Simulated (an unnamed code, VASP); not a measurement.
# MgF2: VASP beside the unnamed code

```
Mg F
1.0
     0.00000    2.24017    2.24017
     2.24017    0.00000    2.24017
     2.24017    2.24017    0.00000
Mg F
1 2
Direct
  0.00000 0.00000 0.00000
  0.25000 0.25000 0.25000
  0.75000 0.75000 0.75000
```

Change from the starting cell: volume scaled by 0.72, LAPW.

Alike in both runs: task single point; functional PBE; k mesh 11 × 11 × 11; occupations fermi-dirac, width 0.08 eV; no spin polarisation.

|  | VASP | unnamed code |
| --- | --- | --- |
| version | VASP 6.6.1 | unnamed code |
| potentials or method | VASP PAW PBE potentials, release 64 (Mg, F), cutoff 600 eV | all-electron LAPW, scalar-relativistic |

VASP gave:

* gap on the k mesh at the Fermi level (eV): 8.71
* pressure (GPa): 67.9

Task: Estimate the unnamed code's values.

Result: gap on the k mesh at the Fermi level (eV): 8.73; pressure (GPa): 69.4.

Both programs put the cell under a high pressure, so it lies far from rest at this level. The unnamed code ran all-electron here, and VASP with PAW potentials.

Noted on VASP's run: the cell as given lies far from equilibrium.

Run times:

|  | VASP | unnamed code |
| --- | --- | --- |
| wall time | not given | 7.7 s |
| run on | 1 core | 1 thread |
| processor | Intel Xeon 8259CL | Intel Xeon Platinum 8488C (Sapphire Rapids) |
| launch command | `mpirun -np 1 vasp_std > vasp.out` | `dft run input.yaml --threads 1 --pin off --max-ram 3072MiB --backend cpu --events-out ev --progress --plain --runs-dir out` |

Each time is that of a single run on a shared host, so it is rough. A run may also have computed things that aren't shown. The unnamed code was a development build.
